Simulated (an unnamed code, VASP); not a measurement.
**In3H: VASP beside the unnamed code**

```xyz
4
Lattice="6.0479 0.0000 0.0000 -3.0240 5.2376 0.0000 0.0000 0.0000 3.2872" Properties=species:S:1:pos:R:3 pbc="T T T"
In    3.0240    0.0000    0.0000
In   -1.5120    2.6188    0.0000
In    1.5120    2.6188    0.0000
H     0.0000    0.0000    0.0000
```

Alike in both runs: functional PBE; k mesh 3 × 3 × 6; occupations gaussian, width 0.1 eV; no spin polarisation.

The unnamed code relaxed the structure, and its values are those at the end. VASP's run is a single point on that final structure, the one shown.

|  | VASP | unnamed code |
| --- | --- | --- |
| version | VASP 6.6.1 | unnamed code |
| potentials or method | VASP PAW PBE potentials, release 64 (In_d, H) | scalar-relativistic, plane waves, PAW |
| plane-wave cutoff (eV) | 520 | 420 |
| valence electrons in the cell | 40 | 40 |

```csv
,VASP,unnamed code,unnamed code less VASP
gap on the k mesh at the Fermi level (eV),none,none,-
pressure (GPa),0.0,0.1,+0.04
```

A gap of «none» marks a metal or a gap that the smearing closes.

The k mesh is coarse, so the values compare programs but aren't converged.

Cost of the runs:

- unnamed code: 9.4 s of wall time on 1 thread of an Arm Neoverse V1, started by `dft run input.yaml --threads 1 --pin off --max-ram 2560MiB --backend cpu --events-out ev --progress --plain --runs-dir out`.

Each run was timed once on a shared host, so it is rough. The unnamed code's time covers its whole relaxation, of 4 steps. The unnamed code was a development build. These times show the scale of the cost.
